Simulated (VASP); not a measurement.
Wanted: the native input for a VASP 6.6.1 run.

| Item | Value |
| --- | --- |
| Task | single point |
| Functional | r2SCAN |
| Dispersion | D3(BJ) |
| Potentials or basis | VASP PAW PBE potentials, release 64 (O, H, Zn, Cl) |
| Cutoff | 580 eV |
| k mesh | 1 × 1 × 1 |
| Occupations | fermi-dirac, width 0.02 eV |
| Spin | no spin polarisation |
| Dipole correction | no |
| Further INCAR settings | ALGO = Normal; EDIFF = 1e-06; NBANDS = 42 |

The system is ZnH8Cl2O4.

```
CELL_PARAMETERS angstrom
5.51127 0.00000 0.00000
0.00000 5.51127 0.00000
0.00000 0.00000 5.51127
ATOMIC_POSITIONS crystal
O 0.24336 0.57627 0.60338
O 0.47390 0.54833 0.18203
O 0.75293 0.76681 0.54541
O 0.01793 0.76396 0.02695
H 0.10557 0.46601 0.55245
H 0.17805 0.64060 0.75574
H 0.29525 0.56368 0.17978
H 0.52367 0.40717 0.09276
H 0.85995 0.77240 0.39976
H 0.70035 0.92676 0.56265
H 0.05931 0.94074 0.05047
H 0.87881 0.77085 0.91260
Zn 0.58328 0.45196 0.53064
Cl 0.56348 0.15788 0.83924
Cl 0.88843 0.24813 0.31982
```

These files were run (other wordings do the same):

POSCAR

```
ZnH8Cl2O4
1.0
    5.5112720000      0.0000000000      0.0000000000
    0.0000000000      5.5112720000      0.0000000000
    0.0000000000      0.0000000000      5.5112720000
O H Zn Cl
4 8 1 2
Direct
    0.2433557988      0.5762734991      0.6033815787
    0.4739014877      0.5483307665      0.1820269441
    0.7529296322      0.7668102754      0.5454094808
    0.0179268960     -0.2360435123      1.0269498584
    0.1055654666      0.4660085730      0.5524495978
    0.1780532697      0.6405962181      0.7557420501
    0.2952494451      0.5636811248      0.1797770097
    0.5236722121      0.4071655327      0.0927553567
    0.8599466693      0.7723988219      0.3997625231
    0.7003464899      0.9267552028      0.5626468808
    0.0593148006     -0.0592603668      1.0504653009
   -0.1211879944     -0.2291485523      0.9126023902
    0.5832773269      0.4519646281      0.5306397507
    0.5634815338      1.1578815199     -0.1607614358
    0.8884337409      0.2481278369      0.3198172763
```

INCAR.step1

```
ALGO = Normal
EDIFF = 1E-5
ENCUT = 580
GGA = PE
GGA_COMPAT = False
ISMEAR = -1
LASPH = True
LCHARG = False
LREAL = False
LWAVE = True
NBANDS = 42
NELM = 120
PREC = Accurate
SIGMA = 0.02
```

INCAR.step2

```
ALGO = Normal
EDIFF = 1E-6
ENCUT = 580
GGA_COMPAT = False
ISIF = 2
ISMEAR = -1
ISTART = 1
IVDW = 12
LASPH = True
LCHARG = False
LMIXTAU = True
LREAL = False
LWAVE = False
METAGGA = R2SCAN
NBANDS = 42
NELM = 120
PREC = Accurate
SIGMA = 0.02
VDW_A1 = 0.49484001
VDW_A2 = 5.73083694
VDW_S6 = 1.0
VDW_S8 = 0.78981345
```

KPOINTS

```
k-points
0
Gamma
  1 1 1
```

Potentials or basis: VASP PAW PBE potentials, release 64 (O, H, Zn, Cl).

Run with:

```sh
$ cat potpaw_PBE.64/O/POTCAR potpaw_PBE.64/H/POTCAR potpaw_PBE.64/Zn/POTCAR potpaw_PBE.64/Cl/POTCAR > POTCAR
$ cp INCAR.step1 INCAR
$ mpirun -np 1 vasp_gam > vasp.out
$ cp INCAR.step2 INCAR
$ mpirun -np 1 vasp_gam > vasp.out
```

Results of the run:

```json
{
  "Pressure": "0.9 GPa",
  "Largest force": "2.923 eV/Å",
  "Dispersion energy per atom": "-0.036 eV"
}
```

Caveat: the k points lie up to 1.14 Å⁻¹ apart, too coarse for converged energies, forces and pressures; the atoms stand as in a frame of molecular dynamics; the PAW data sets were made with another functional, which shifts forces and pressure a little.

It took 100 s on 1 thread of Intel Xeon 8481C (shared host), peak memory 0.34 GiB.
